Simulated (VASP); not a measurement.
# SiMo3 (P4_2/mmc) in VASP: notebook

Runs on SiMo3. Level: PBE. Tasks: single point.

Everything below comes from runs of VASP 6.6.1. Logs are shortened: lines on timing, memory, paths and dates and some standing lists are left out, and cuts for length are marked.

### 1 The cell of the first run

It takes space group P4_2/mmc (No. 131, tetragonal). Conventional cell: a = 5.127 Å, b = 5.127 Å, c = 4.906 Å, α = 90.00°, β = 90.00°, γ = 90.00°. Within 3.6 Å of Si (site symmetry mmm) lie 12 Mo at 2.77 to 2.87 Å. Mo (site symmetry m2m) has 10 Mo at 2.56 to 3.12 Å and 4 Si at 2.77 to 2.87 Å within 3.4 Å. Within 3.2 Å of Mo (site symmetry -4m2) lie 10 Mo at 2.45 to 3.12 Å and 4 Si at 2.84 Å.

### 2 Single point, PBE (strain +0.0450 x Voigt [1, 1, 0, 0, 0, 0])

Input file INCAR:

```
PREC = Accurate
ENCUT = 520
EDIFF = 1E-6
ISMEAR = 0
SIGMA = 0.15
LREAL = False
LASPH = True
NELM = 60
ALGO = Fast
ISIF = 2
LWAVE = False
LCHARG = True
GGA = PE
LELF = True
LVHAR = True
NBANDS = 56
```

Input file KPOINTS:

```
Automatic mesh
0
Gamma
  8 8 8
```

Input file POSCAR:

```
SiMo3
1.0
    5.1272439255      0.0000000000      0.0000000000
    0.0000000000      5.1272439255      0.0000000000
    0.0000000000      0.0000000000      4.9064535172
Si Mo
2 6
Direct
    0.0000000000      0.0000000000      0.0000000000
    0.5000000000      0.5000000000      0.5000000000
    0.2500000000      0.0000000000      0.5000000000
    0.5000000000      0.7500000000      0.0000000000
    0.7500000000      0.0000000000      0.5000000000
    0.5000000000      0.2500000000      0.0000000000
    0.0000000000      0.5000000000      0.7500000000
    0.0000000000      0.5000000000      0.2500000000
```

Potentials or basis: VASP PAW PBE potentials, release 64 (Si, Mo_sv).

On the command line:

```bash
> cat potpaw_PBE.64/Si/POTCAR potpaw_PBE.64/Mo_sv/POTCAR > POTCAR
> mpirun -np 1 vasp_std > vasp.out
```

OUTCAR:

```text
PREC = Accurate
   ENCUT = 520
   EDIFF = 1E-6
   ISMEAR = 0
   LREAL = False
   LASPH = True
   NELM = 60
   ISIF = 2
   GGA = PE

 ion  position               nearest neighbor table
   1  0.000  0.000  0.000-   3 2.77   5 2.77   3 2.77   5 2.77   7 2.84   8 2.84   7 2.84   8 2.84
                             4 2.87   6 2.87   4 2.87   6 2.87
   2  0.500  0.500  0.500-   4 2.77   6 2.77   4 2.77   6 2.77   7 2.84   8 2.84   7 2.84   8 2.84
                             3 2.87   5 2.87   5 2.87   3 2.87
   3  0.250  0.000  0.500-   5 2.56   5 2.56   1 2.77   1 2.77   2 2.87   2 2.87   4 3.05   6 3.05
                             6 3.05   4 3.05   8 3.12   7 3.12   8 3.12   7 3.12
   4  0.500  0.750  0.000-   6 2.56   6 2.56   2 2.77   2 2.77   1 2.87   1 2.87   3 3.05   5 3.05
                             3 3.05   5 3.05   8 3.12   7 3.12   7 3.12   8 3.12
   5  0.750  0.000  0.500-   3 2.56   3 2.56   1 2.77   1 2.77   2 2.87   2 2.87   4 3.05   6 3.05
                             6 3.05   4 3.05   8 3.12   7 3.12   8 3.12   7 3.12
   6  0.500  0.250  0.000-   4 2.56   4 2.56   2 2.77   2 2.77   1 2.87   1 2.87   3 3.05   5 3.05
                             5 3.05   3 3.05   8 3.12   7 3.12   7 3.12   8 3.12
   7  0.000  0.500  0.750-   8 2.45   8 2.45   1 2.84   2 2.84   1 2.84   2 2.84   3 3.12   4 3.12
                             5 3.12   3 3.12   5 3.12   6 3.12   4 3.12   6 3.12
   8  0.000  0.500  0.250-   7 2.45   7 2.45   1 2.84   2 2.84   1 2.84   2 2.84   3 3.12   4 3.12
                             5 3.12   3 3.12   5 3.12   6 3.12   4 3.12   6 3.12

  LATTYP: Found a simple tetragonal cell.
 ALAT       =     5.1272439255
 C/A-ratio  =     0.9569377990

  Lattice vectors:

 A1 = (   5.1272439255,   0.0000000000,   0.0000000000)
 A2 = (   0.0000000000,   5.1272439255,   0.0000000000)
 A3 = (   0.0000000000,   0.0000000000,   4.9064535172)

Analysis of symmetry for initial positions (statically):
=====================================================================
 Subroutine PRICEL returns:
 Original cell was already a primitive cell.

 Routine SETGRP: Setting up the symmetry group for a
 simple tetragonal supercell.

 Subroutine GETGRP returns: Found 16 space group operations
 (whereof  8 operations were pure point group operations)
 out of a pool of 16 trial point group operations.

The static configuration has the point symmetry D_2h.
 The point group associated with its full space group is D_4h.

Analysis of symmetry for dynamics (positions and initial velocities):
=====================================================================
 Subroutine PRICEL returns:
 Original cell was already a primitive cell.

 Routine SETGRP: Setting up the symmetry group for a
 simple tetragonal supercell.

 Subroutine GETGRP returns: Found 16 space group operations
 (whereof  8 operations were pure point group operations)
 out of a pool of 16 trial point group operations.

The dynamic configuration has the point symmetry D_2h.
 The point group associated with its full space group is D_4h.

 Subroutine INISYM returns: Found 16 space group operations
 (whereof  8 operations are pure point group operations),
 and found     1 'primitive' translations

----------------------------------------------------------------------------------------

                                     Primitive cell

  volume of cell :     128.9839

  direct lattice vectors                    reciprocal lattice vectors
     5.127243926  0.000000000  0.000000000     0.195036557  0.000000000  0.000000000
     0.000000000  5.127243926  0.000000000     0.000000000  0.195036557  0.000000000
     0.000000000  0.000000000  4.906453517     0.000000000  0.000000000  0.203813202

  length of vectors
     5.127243926  5.127243926  4.906453517     0.195036557  0.195036557  0.203813202

  position of ions in fractional coordinates (direct lattice)
     0.000000000  0.000000000  0.000000000
     0.500000000  0.500000000  0.500000000
     0.250000000  0.000000000  0.500000000
     0.500000000  0.750000000  0.000000000
     0.750000000  0.000000000  0.500000000
     0.500000000  0.250000000  0.000000000
     0.000000000  0.500000000  0.750000000
     0.000000000  0.500000000  0.250000000

  ion indices of the primitive-cell ions
   primitive index   ion index
                 1           1
                 2           2
                 3           3
                 4           4
                 5           5
                 6           6
                 7           7
                 8           8

----------------------------------------------------------------------------------------

 KPOINTS: Automatic mesh

Automatic generation of k-mesh.
 Grid dimensions read from file:
 generate k-points for:    8    8    8

 Generating k-lattice:

  Cartesian coordinates                     Fractional coordinates (reciprocal lattice)
     0.024379570  0.000000000  0.000000000     0.125000000  0.000000000  0.000000000
     0.000000000  0.024379570  0.000000000     0.000000000  0.125000000  0.000000000
     0.000000000  0.000000000  0.025476650     0.000000000  0.000000000  0.125000000

  Length of vectors
     0.024379570  0.024379570  0.025476650

  Shift w.r.t. Gamma in fractional coordinates (k-lattice)
     0.000000000  0.000000000  0.000000000

 Subroutine IBZKPT returns following result:
 ===========================================

 Found     75 irreducible k-points:

 Following reciprocal coordinates:
            Coordinates               Weight
  0.000000  0.000000  0.000000      1.000000
  0.125000  0.000000  0.000000      4.000000
  0.250000  0.000000  0.000000      4.000000
  0.375000  0.000000  0.000000      4.000000
  0.500000  0.000000  0.000000      2.000000
  0.125000  0.125000  0.000000      4.000000
[... 16 lines left out ...]
  0.375000  0.125000  0.125000     16.000000
  0.500000  0.125000  0.125000      8.000000
 [... further k-points ...]
   k-points           NKPTS =     75   k-points in BZ     NKDIM =     75   number of bands    NBANDS=     56
   number of dos      NEDOS =    301   number of ions     NIONS =      8
   total plane-waves  NPLWV =  57600
   dimension x,y,z NGX =    40 NGY =   40 NGZ =   36
   dimension x,y,z NGXF=    80 NGYF=   80 NGZF=   72
   ions per type =               2   6
   NGX,Y,Z   is equivalent  to a cutoff of  12.97, 12.97, 12.20 a.u.
   NGXF,Y,Z  is equivalent  to a cutoff of  25.94, 25.94, 24.40 a.u.
 SYSTEM =  unknown system
   PREC   = accura    normal or accurate (medium, high low for compatibility)
   ISTART =      0    job   : 0-new  1-cont  2-samecut
   ICHARG =      2    charge: 1-file 2-atom 10-const
   ISPIN  =      1    spin polarized calculation?
   LNONCOLLINEAR =      F non collinear calculations
   LSORBIT =      F    spin-orbit coupling
   LASPH  =      T    aspherical Exc in radial PAW
   ENCUT  =  520.0 eV  38.22 Ry    6.18 a.u.   9.53  9.53  9.12*2*pi/ulx,y,z
   NELM   =     60;   NELMIN=  2; NELMDL= -5     # of ELM steps
   EDIFF  = 0.1E-05   stopping-criterion for ELM
   LREAL  =      F    real-space projection
   EDIFFG = 0.1E-04   stopping-criterion for IOM
   NSW    =      0    number of steps for IOM
   IBRION =     -1    ionic relax: 0-MD 1-quasi-New 2-CG
   NFREE  =      0    steps in history (QN), initial steepest desc. (CG)
   ISIF   =      2    stress and relaxation
   ISYM   =      2    0-nonsym 1-usesym 2-fastsym
   POTIM  = 0.5000    time-step for ionic-motion
   TEBEG  =    0.0;   TEEND  =   0.0 temperature during run
   PSTRESS=    0.0 pullay stress
   NELECT =      92.0000    total number of electrons
   NUPDOWN=      -1.0000    fix difference up-down
   EMIN   =  10.00;   EMAX   =-10.00  energy-range for DOS
   EFERMI =   0.00;   METHOD = LEGACY
   ISMEAR =     0;   SIGMA  =   0.15  broadening in eV -4-tet -1-fermi 0-gaus
   EFERMI_NEDOS =   21; number of points for ismear=-14 and -15
   IALGO  =     68    algorithm
   IMIX   =      4    mixing-type and parameters
     AMIX     =   0.40;   BMIX     =  1.00
     AMIX_MAG =   1.60;   BMIX_MAG =  1.00
  volume/ion in A,a.u.               =      16.12       108.80
  Fermi-wavevector in a.u.,A,eV,Ry     =   1.462712  2.764125 29.110033  2.139527
  Thomas-Fermi vector in A             =   2.578893
   LORBIT       =      0    0 simple, 1 ext, 2 COOP (PROOUT), +10 PAW based schemes
   GGA     = PE    functional components
   LHFCALC =     F    Hartree Fock is set to
   AEXX    =    0.0000 exact exchange contribution
   IVDW    =     0    specifies the selected vdW correction
   LEPSILON=     F    determine dielectric tensor
   LRPA    =     F    only Hartree local field effects (RPA)
 non-spin polarized calculation
 RMM-DIIS sequential band-by-band and
 Gauss-broadening in eV      SIGMA  =   0.15
  energy-cutoff  :      520.00
  volume of cell :      128.98
 maximum number of plane-waves:      3498
 NGX is ok and might be reduce to    40

 number of electron      91.9999978 magnetization

 Free energy of the ion-electron system (eV)
  ---------------------------------------------------
  ext. energy  EPLUGINS =         0.00000000
  ---------------------------------------------------
  free energy    TOTEN  =       -78.25192897 eV

  energy without entropy =      -78.19874346  energy(sigma->0) =      -78.22533621

 E-fermi :  11.2580     XC(G=0): -12.5891

 val. band max:       11.2513687946   @ k =   0.3750   0.3750   0.2500
 cond. band min:      11.2616898510   @ k =   0.2500   0.0000   0.5000
 fundamental gap:      0.0103210565
 Fermi energy:        11.2580188501

 k-point     1 :       0.0000    0.0000    0.0000
  band No.  band energies     occupation
      1     -50.0265      2.00000
      2     -49.9415      2.00000
      3     -49.8964      2.00000
      4     -49.7038      2.00000
      5     -49.7038      2.00000
      6     -49.6613      2.00000
[... 1405 lines left out ...]
     55      13.4048      0.00000
     56      13.7813      0.00000

 [... further k-points ...]

------------------------ aborting loop because EDIFF is reached ----------------------------------------

  FORCE on cell =-STRESS in cart. coord.  units (eV):
  Direction    XX          YY          ZZ          XY          YZ          ZX
  --------------------------------------------------------------------------------------
  -------------------------------------------------------------------------------------
  Total      -16.8484442    -16.8484442     -7.9755510      0.0000000      0.0000000      0.0000000
  in kB     -209.2833790   -209.2833790    -99.0685095      0.0000000      0.0000000      0.0000000
  external PRESSURE =    -172.5450892 kB  Pullay stress =       0.0000000 kB

 VOLUME and BASIS-vectors are now :
 -----------------------------------------------------------------------------
  energy-cutoff  :      520.00
  volume of cell :      128.98
      direct lattice vectors                 reciprocal lattice vectors
     5.127243926  0.000000000  0.000000000     0.195036557  0.000000000  0.000000000
     0.000000000  5.127243926  0.000000000     0.000000000  0.195036557  0.000000000
     0.000000000  0.000000000  4.906453517     0.000000000  0.000000000  0.203813202

 POSITION                                       TOTAL-FORCE (eV/Angst)
 -----------------------------------------------------------------------------------
      0.00000      0.00000      0.00000        -0.000000      0.000000      0.000000
      2.56362      2.56362      2.45323        -0.000000      0.000000      0.000000
      1.28181      0.00000      2.45323        -0.067055     -0.000000      0.000000
      2.56362      3.84543      0.00000        -0.000000     -0.067055     -0.000000
      3.84543      0.00000      2.45323         0.067055     -0.000000     -0.000000
      2.56362      1.28181      0.00000        -0.000000      0.067055      0.000000
      0.00000      2.56362      3.67984        -0.000000      0.000000      0.000000
      0.00000      2.56362      1.22661        -0.000000      0.000000      0.000000
 -----------------------------------------------------------------------------------
    total drift:                                0.000000     -0.000000      0.000000

  FREE ENERGIE OF THE ION-ELECTRON SYSTEM (eV)
  ---------------------------------------------------
  free  energy   TOTEN  =       -78.2519289655 eV

  energy  without entropy=      -78.1987434628  energy(sigma->0) =      -78.22533621
```

Wall time 5 min (1 thread of AMD EPYC 9R45 (Zen 5), shared host); peak memory 0.46 GiB.

What came out:

- Free energy: -78.2519 eV
- Pressure: -17.3 GPa
- Largest force: 0.067 eV/Å
- Band gap on the k mesh: zero (bands 46 and 47 overlap by 1.96 eV)

Forces in eV/Å, atoms in the order of the input:
```
Si   0.000  0.000  0.000
Si   0.000  0.000  0.000
Mo  -0.067  0.000  0.000
Mo   0.000 -0.067  0.000
Mo   0.067  0.000  0.000
Mo   0.000  0.067  0.000
Mo   0.000  0.000  0.000
Mo   0.000  0.000  0.000
```

Stress tensor (GPa, compression positive):
```
-20.93   0.00   0.00
  0.00 -20.93   0.00
  0.00   0.00  -9.91
```

Caveat: the cell differs from its parent crystal (strain +0.0450 x Voigt [1, 1, 0, 0, 0, 0]); the stress differs along the axes, from -21 to -10 GPa.

### 3 Single point, PBE (strain -0.0450 x Voigt [1, 1, 0, 0, 0, 0])

Input file INCAR:

```
ALGO = Fast
EDIFF = 1E-6
ENCUT = 520
GGA = PE
ISIF = 2
ISMEAR = 0
LASPH = T
LCHARG = T
LELF = T
LREAL = F
LVHAR = T
LWAVE = F
NBANDS = 56
NELM = 80
PREC = Accurate
SIGMA = 0.15
```

Input file KPOINTS:

```
k-points
0
Gamma
  8 8 8
```

Edit POSCAR of step 2 so:

```diff
@@ -2,4 +2,4 @@
 1.0
-    5.1272439255      0.0000000000      0.0000000000
-    0.0000000000      5.1272439255      0.0000000000
+    4.6856631089      0.0000000000      0.0000000000
+    0.0000000000      4.6856631089      0.0000000000
     0.0000000000      0.0000000000      4.9064535172
```

Potentials or basis: VASP PAW PBE potentials, release 64 (Si, Mo_sv).

On the command line:

```bash
> cat potpaw_PBE.64/Si/POTCAR potpaw_PBE.64/Mo_sv/POTCAR > POTCAR
> mpirun -np 1 vasp_std > vasp.out
```

Run time: 4 min. Hardware: 1 thread of AMD EPYC 9R45 (Zen 5), shared host; peak memory 0.4 GiB.

The run converged. Its results:

```
Free energy            : -77.9213 eV
Pressure               : 29.4 GPa
Largest force          : 0.038 eV/Å
Band gap on the k mesh : zero (bands 46 and 47 overlap by 2.39 eV)
```

Forces on the atoms (eV/Å):
```
Si   0.000  0.000  0.000
Si   0.000  0.000  0.000
Mo   0.038  0.000  0.000
Mo   0.000  0.038  0.000
Mo  -0.038  0.000  0.000
Mo   0.000 -0.038  0.000
Mo   0.000  0.000  0.000
Mo   0.000  0.000  0.000
```

Stress tensor (GPa, compression positive):
```
36.12  0.00  0.00
 0.00 36.12  0.00
 0.00  0.00 15.92
```

Levels at points of the mesh, in eV from the Fermi level:
```csv
k point,band 42,band 43,band 44,band 45,band 46,band 47,band 48,band 49,band 50,band 51
"(0.00, 0.00, 0.00)",-2.24,-1.81,-1.67,1.22,1.43,1.43,2.45,2.46,2.48,2.48
"(0.50, 0.00, 0.00)",-2.55,-1.90,-1.60,0.29,0.47,0.87,0.97,1.24,1.38,1.81
"(0.50, 0.50, 0.00)",-1.43,-1.40,-1.01,-0.95,-0.73,-0.73,-0.73,-0.08,0.19,0.61
"(0.00, 0.00, 0.50)",-2.66,-1.88,-1.88,0.34,0.34,1.09,1.09,1.85,1.85,1.90
"(0.50, 0.00, 0.50)",-1.38,-1.26,-1.09,-0.78,-0.74,-0.63,-0.56,0.00,0.40,0.97
"(0.50, 0.50, 0.50)",-1.96,-1.52,-1.52,-1.07,-1.07,-0.96,-0.96,1.28,1.28,1.39
```

Caveat: the cell differs from its parent crystal (strain -0.0450 x Voigt [1, 1, 0, 0, 0, 0]); the stress differs along the axes, from 16 to 36 GPa.
